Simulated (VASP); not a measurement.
# Nb3Si2O (P3m1) in VASP: single point with PBE

Aim: the single point of Nb3Si2O with PBE.

All numbers are computed with VASP 6.6.1; they aren't measurements. Logs are shortened: lines on timing, memory, paths and dates and some standing lists are left out, and cuts for length are marked.

**1. The cell of the first run**

It takes space group P3m1 (No. 156, trigonal). The conventional cell has a = 4.410 Å, b = 4.410 Å, c = 5.590 Å, α = 90.00°, β = 90.00°, γ = 120.00°. Nb (site symmetry 3m) has 3 O at 2.55 Å and 5 Nb at 2.79 to 3.11 Å and 6 Si at 2.91 to 3.03 Å within 3.4 Å. Within 3.7 Å of Nb (site symmetry 3m) lie 5 Nb at 2.74 to 2.80 Å and 6 Si at 2.80 to 2.90 Å and 3 O at 3.67 Å. Within 2.6 Å of Nb (site symmetry 3m) lie 1 O at 1.94 Å and 3 Si at 2.57 Å. Within 3.3 Å of Si (site symmetry 3m) lie 2 Si at 2.53 to 3.06 Å and 9 Nb at 2.57 to 2.91 Å and 3 O at 2.99 Å. Si (site symmetry 3m) has 2 Si at 2.53 to 3.06 Å and 9 Nb at 2.80 to 3.34 Å and 3 O at 2.95 Å within 3.4 Å. Within 2.6 Å of O (site symmetry 3m) lie 4 Nb at 1.94 to 2.55 Å.

The cell was generated, and may not be a known phase.

**2. Single point, PBE**

Contents of INCAR:

```
PREC = Accurate
ENCUT = 600
EDIFF = 1E-6
ISMEAR = 0
SIGMA = 0.2
LREAL = False
LASPH = True
NELM = 120
ALGO = Normal
ISIF = 2
LWAVE = False
LCHARG = True
GGA = PE
LELF = True
LVHAR = True
NBANDS = 36
GGA_COMPAT = False
```

Contents of KPOINTS:

```
regular mesh
0
Gamma
  5 5 3
```

Contents of POSCAR:

```
Nb3Si2O
1.0
    4.4104267923      0.0000000000      0.0000000000
   -2.2052133961      3.8195416437      0.0000000000
    0.0000000000      0.0000000000      5.5902248215
Nb Si O
3 2 1
Direct
    0.6666666667      0.3333333333      0.4575652194
    0.6666666667      0.3333333333      0.9587030024
    0.0000000000      0.0000000000      0.1394365523
    0.3333333333      0.6666666667      0.2053488797
    0.3333333333      0.6666666667      0.7521542055
    0.0000000000      0.0000000000      0.4867921307
```

Potentials or basis: VASP PAW PBE potentials, release 64 (Nb_sv, Si, O).

On the command line:

```console
cat potpaw_PBE.64/Nb_sv/POTCAR potpaw_PBE.64/Si/POTCAR potpaw_PBE.64/O/POTCAR > POTCAR
mpirun -np 1 vasp_std > vasp.out
```

OUTCAR:

```text
PREC = Accurate
   ENCUT = 600
   EDIFF = 1E-6
   ISMEAR = 0
   LREAL = False
   LASPH = True
   NELM = 120
   ISIF = 2
   GGA = PE

 ion  position               nearest neighbor table
   1  0.667  0.333  0.458-   2 2.79   2 2.80   4 2.91   4 2.91   4 2.91   5 3.03   5 3.03   5 3.03

   2  0.667  0.333  0.959-   3 2.74   3 2.74   3 2.74   1 2.79   5 2.80   5 2.80   5 2.80   1 2.80
                             4 2.90   4 2.90   4 2.90
   3  0.000  0.000  0.139-   6 1.94   4 2.57   4 2.57   4 2.57   2 2.74   2 2.74   2 2.74
   4  0.333  0.667  0.205-   5 2.53   3 2.57   3 2.57   3 2.57   2 2.90   2 2.90   2 2.90   1 2.91
                             1 2.91   1 2.91   5 3.06
   5  0.333  0.667  0.752-   4 2.53   2 2.80   2 2.80   2 2.80   1 3.03   1 3.03   1 3.03   4 3.06

   6  0.000  0.000  0.487-   3 1.94

  LATTYP: Found a hexagonal cell.
 ALAT       =     4.4104267923
 C/A-ratio  =     1.2675020094

  Lattice vectors:

 A1 = (   4.4104267923,   0.0000000000,   0.0000000000)
 A2 = (  -2.2052133961,   3.8195416437,   0.0000000000)
 A3 = (   0.0000000000,   0.0000000000,   5.5902248215)

Analysis of symmetry for initial positions (statically):
=====================================================================
 Subroutine PRICEL returns:
 Original cell was already a primitive cell.

 Routine SETGRP: Setting up the symmetry group for a
 hexagonal supercell.

 Subroutine GETGRP returns: Found  6 space group operations
 (whereof  6 operations were pure point group operations)
 out of a pool of 24 trial point group operations.

The static configuration has the point symmetry C_3v.

Analysis of symmetry for dynamics (positions and initial velocities):
=====================================================================
 Subroutine PRICEL returns:
 Original cell was already a primitive cell.

 Routine SETGRP: Setting up the symmetry group for a
 hexagonal supercell.

 Subroutine GETGRP returns: Found  6 space group operations
 (whereof  6 operations were pure point group operations)
 out of a pool of 24 trial point group operations.

The dynamic configuration has the point symmetry C_3v.

 Subroutine INISYM returns: Found  6 space group operations
 (whereof  6 operations are pure point group operations),
 and found     1 'primitive' translations

----------------------------------------------------------------------------------------

                                     Primitive cell
[... 88 lines left out ...]
   EDIFFG = 0.1E-04   stopping-criterion for IOM
   NSW    =      0    number of steps for IOM
   IBRION =     -1    ionic relax: 0-MD 1-quasi-New 2-CG
   NFREE  =      0    steps in history (QN), initial steepest desc. (CG)
   ISIF   =      2    stress and relaxation
   ISYM   =      2    0-nonsym 1-usesym 2-fastsym
   POTIM  = 0.5000    time-step for ionic-motion
   TEBEG  =    0.0;   TEEND  =   0.0 temperature during run
   PSTRESS=    0.0 pullay stress
   NELECT =      53.0000    total number of electrons
   NUPDOWN=      -1.0000    fix difference up-down
   EMIN   =  10.00;   EMAX   =-10.00  energy-range for DOS
   EFERMI =   0.00;   METHOD = LEGACY
   ISMEAR =     0;   SIGMA  =   0.20  broadening in eV -4-tet -1-fermi 0-gaus
   EFERMI_NEDOS =   21; number of points for ismear=-14 and -15
   IALGO  =     38    algorithm
   IMIX   =      4    mixing-type and parameters
     AMIX     =   0.40;   BMIX     =  1.00
     AMIX_MAG =   1.60;   BMIX_MAG =  1.00
  volume/ion in A,a.u.               =      15.70       105.92
  Fermi-wavevector in a.u.,A,eV,Ry     =   1.351636  2.554222 24.856753  1.826920
  Thomas-Fermi vector in A             =   2.479041
   LORBIT       =      0    0 simple, 1 ext, 2 COOP (PROOUT), +10 PAW based schemes
   GGA     = PE    functional components
   LHFCALC =     F    Hartree Fock is set to
   AEXX    =    0.0000 exact exchange contribution
   IVDW    =     0    specifies the selected vdW correction
   LEPSILON=     F    determine dielectric tensor
   LRPA    =     F    only Hartree local field effects (RPA)
 non-spin polarized calculation
 Gauss-broadening in eV      SIGMA  =   0.20
  energy-cutoff  :      600.00
  volume of cell :       94.17
 maximum number of plane-waves:      3160
 NGX is ok and might be reduce to    36

 number of electron      53.0000002 magnetization

 Free energy of the ion-electron system (eV)
  ---------------------------------------------------
  ext. energy  EPLUGINS =         0.00000000
  ---------------------------------------------------
  free energy    TOTEN  =       -48.26956824 eV

  energy without entropy =      -48.20592358  energy(sigma->0) =      -48.23774591

 E-fermi :  10.0424     XC(G=0): -11.7282

 val. band max:        9.9406316618   @ k =   0.4000   0.2000   0.3333
 cond. band min:      10.1177189858   @ k =   0.4000   0.2000   0.0000
 fundamental gap:      0.1770873240
 Fermi energy:        10.0423603600

 k-point     1 :       0.0000    0.0000    0.0000
  band No.  band energies     occupation
      1     -45.7177      2.00000
      2     -44.7240      2.00000
      3     -44.4467      2.00000
      4     -21.8717      2.00000
      5     -21.8717      2.00000
      6     -21.7735      2.00000
[... 457 lines left out ...]
     35      13.1777      0.00000
     36      13.6323      0.00000

------------------------ aborting loop because EDIFF is reached ----------------------------------------

  FORCE on cell =-STRESS in cart. coord.  units (eV):
  Direction    XX          YY          ZZ          XY          YZ          ZX
  --------------------------------------------------------------------------------------
  -------------------------------------------------------------------------------------
  Total        0.2176809      0.2176809     -0.1620205      0.0000000     -0.0000000     -0.0000000
  in kB        3.7034787      3.7034787     -2.7565097      0.0000000     -0.0000000     -0.0000000
  external PRESSURE =       1.5501493 kB  Pullay stress =       0.0000000 kB

 VOLUME and BASIS-vectors are now :
 -----------------------------------------------------------------------------
  energy-cutoff  :      600.00
  volume of cell :       94.17
      direct lattice vectors                 reciprocal lattice vectors
     4.410426792  0.000000000  0.000000000     0.226735427  0.130905760  0.000000000
    -2.205213396  3.819541644  0.000000000     0.000000000  0.261811519  0.000000000
     0.000000000  0.000000000  5.590224821     0.000000000  0.000000000  0.178883682

 POSITION                                       TOTAL-FORCE (eV/Angst)
 -----------------------------------------------------------------------------------
      2.20521      1.27318      2.55789         0.000000     -0.000000     -0.011001
      2.20521      1.27318      5.35937        -0.000000      0.000000      0.016788
      0.00000      0.00000      0.77948         0.000000     -0.000000     -0.011059
     -0.00000      2.54636      1.14795         0.000000      0.000000      0.006670
     -0.00000      2.54636      4.20471         0.000000      0.000000     -0.005636
      0.00000      0.00000      2.72128         0.000000      0.000000      0.004238
 -----------------------------------------------------------------------------------
    total drift:                               -0.000001      0.000000     -0.000232

  FREE ENERGIE OF THE ION-ELECTRON SYSTEM (eV)
  ---------------------------------------------------
  free  energy   TOTEN  =       -48.2695682355 eV

  energy  without entropy=      -48.2059235781  energy(sigma->0) =      -48.23774591
```

OSZICAR:

```text
N       E                     dE             d eps       ncg     rms          rms(c)
DAV:   1     0.622901865775E+03    0.62290E+03   -0.29347E+04   864   0.162E+03
DAV:   2     0.330219078695E+01   -0.61960E+03   -0.60060E+03  1040   0.601E+02
DAV:   3    -0.488487847260E+02   -0.52151E+02   -0.50939E+02  1480   0.132E+02
DAV:   4    -0.525619398504E+02   -0.37132E+01   -0.36800E+01  1432   0.305E+01
DAV:   5    -0.527536173759E+02   -0.19168E+00   -0.19130E+00  1456   0.692E+00    0.164E+01
DAV:   6    -0.496240615616E+02    0.31296E+01   -0.28729E+01  1344   0.306E+01    0.104E+01
DAV:   7    -0.486505423287E+02    0.97352E+00   -0.13901E+01  1456   0.200E+01    0.509E+00
DAV:   8    -0.483269243825E+02    0.32362E+00   -0.22279E+00  1304   0.103E+01    0.287E+00
DAV:   9    -0.482652448542E+02    0.61680E-01   -0.38021E-01  1464   0.448E+00    0.128E+00
DAV:  10    -0.482697855897E+02   -0.45407E-02   -0.68639E-02  1288   0.195E+00    0.590E-01
DAV:  11    -0.482694867368E+02    0.29885E-03   -0.22224E-02  1456   0.122E+00    0.338E-01
DAV:  12    -0.482695478538E+02   -0.61117E-04   -0.44128E-03  1352   0.566E-01    0.817E-02
DAV:  13    -0.482695668116E+02   -0.18958E-04   -0.66940E-04  1352   0.205E-01    0.303E-02
DAV:  14    -0.482695652969E+02    0.15147E-05   -0.68494E-05  1360   0.528E-02    0.114E-02
DAV:  15    -0.482695682529E+02   -0.29560E-05   -0.82111E-06  1224   0.222E-02    0.434E-03
DAV:  16    -0.482695682355E+02    0.17374E-07   -0.85872E-07   624   0.741E-03
   1 F= -.48269568E+02 E0= -.48237746E+02  d E =-.636447E-01
```

Run time: 65 s. Hardware: 1 thread of Intel Xeon 8481C, shared host; peak memory 0.25 GiB.

What came out:

* Free energy: -48.2696 eV
* Pressure: 0.2 GPa
* Largest force: 0.017 eV/Å
* Band gap on the k mesh: zero (an odd number of electrons rules out a gap without spin polarisation)

Forces on the atoms (eV/Å):
```
Nb   0.000  0.000 -0.011
Nb   0.000  0.000  0.017
Nb   0.000  0.000 -0.011
Si   0.000  0.000  0.007
Si   0.000  0.000 -0.006
O    0.000  0.000  0.004
```

Stress tensor (GPa, compression positive):
```
 0.37  0.00  0.00
 0.00  0.37  0.00
 0.00  0.00 -0.28
```

Caveat: the k points lie up to 0.37 Å⁻¹ apart, too coarse for converged energies and pressures of a metal; an odd number of electrons without spin polarisation forces a metal; a magnetic or distorted state may lie lower.

The gap in the log of VASP goes by the Fermi energy; the results here count the filled bands.